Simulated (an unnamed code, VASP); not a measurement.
# Two plane-wave programs on ScPtCl4

File INCAR:

```
ALGO = Normal
EDIFF = 1E-6
ENCUT = 520
GGA = PE
ISIF = 2
ISMEAR = 0
ISPIN = 2
LASPH = T
LCHARG = F
LMAXMIX = 4
LORBIT = 11
LREAL = F
LWAVE = F
MAGMOM = 0 1 0 0 0 0
NBANDS = 38
NELM = 150
PREC = Accurate
SIGMA = 0.1
```

The input KPOINTS:

```
k-points
0
Gamma
  4 4 4
```

POSCAR

```
ScPtCl4
1.0
    4.4236902400      0.0000000000      0.0000000000
    0.0000000000      4.4236902400      0.0000000000
    0.0000000000      0.0000000000      6.2560427300
Sc Pt Cl
1 1 4
Direct
    0.5000000000      0.5000000000      0.5000000000
    0.0000000000      0.0000000000      0.0000000000
    0.5000000000      0.0000000000      0.2500000000
    0.0000000000      0.5000000000      0.7500000000
    0.5000000000      0.0000000000      0.7500000000
    0.0000000000      0.5000000000      0.2500000000
```

Input for the unnamed code:

```yaml
crystal:
  lattice:
    - [4.42369024, 0.0, 0.0]
    - [0.0, 4.42369024, 0.0]
    - [0.0, 0.0, 6.25604273]
  atoms:
    - { symbol: Sc, position: [0.5, 0.5, 0.5] }
    - { symbol: Pt, position: [0.0, 0.0, 0.0], spin: 1.0 }
    - { symbol: Cl, position: [0.5, 0.0, 0.25] }
    - { symbol: Cl, position: [0.0, 0.5, 0.75] }
    - { symbol: Cl, position: [0.5, 0.0, 0.75] }
    - { symbol: Cl, position: [0.0, 0.5, 0.25] }
basis:
  ecutwfc: 420
kpoints:
  mp_grid: { grid: [4, 4, 4] }
hamiltonian:
  xc: pbe
scf:
  occupations: { method: gaussian, width: 0.1 }
  lower_state_search: "off"
output:
  forces: true
  stress: true
  eigenvalues: true
  populations: true
magnetization:
  spin_polarized: true
```

Alike in both runs: task single point; functional PBE; k mesh 4 × 4 × 4; occupations gaussian, width 0.1 eV; collinear spin.

|  | VASP | unnamed code |
| --- | --- | --- |
| version | VASP 6.6.1 | unnamed code |
| potentials or method | VASP PAW PBE potentials, release 64 (Sc_sv, Pt, Cl) | scalar-relativistic, plane waves, PAW |
| plane-wave cutoff (eV) | 520 | 420 |
| valence electrons in the cell | 49 | 57 |

The unnamed code gave:

| Item | Value |
| --- | --- |
| gap on the k mesh at the Fermi level (eV) | none |
| pressure (GPa) | 3.3 |
| traceless stress, the component that is largest in VASP (GPa) | 0.74 |
| rms of the force components (eV/Å) | 0.222 |
| net moment per atom (μB) | 0.15 |
| size of the moment on the site where the two differ most (μB) | 0.60 |

Q: Which values does VASP return?

A: gap on the k mesh at the Fermi level (eV): none; pressure (GPa): 3.3; traceless stress, the component that is largest in VASP (GPa): 0.73; rms of the force components (eV/Å): 0.216; net moment per atom (μB): 0.15; size of the moment on the site where the two differ most (μB): 0.63.

Site moments also hang on the region over which each program counts them. Atom by atom the forces differ by 0.006 eV/Å (rms over components). A gap of «none» marks a metal or a gap that the smearing closes. VASP's potentials hold 49 valence electrons a cell and the unnamed code's 57, so a difference there can come from the potentials and not from the codes.

Spin-orbit coupling is off throughout.

Time and hardware:

|  | unnamed code | VASP |
| --- | --- | --- |
| wall time | 24 s | not given |
| run on | 1 thread | 1 core |
| processor | Arm Neoverse V1 | Intel Xeon 6975P-C (Granite Rapids) |
| launch command | `dft run input.yaml --threads 1 --pin off --max-ram 2048MiB --backend cpu --events-out ev --progress --plain --runs-dir out` | `mpirun -np 1 vasp_std > vasp.out` |

Each run was timed once on a shared host, so it is rough. A time includes anything else that the run computed. The unnamed code was a development build.
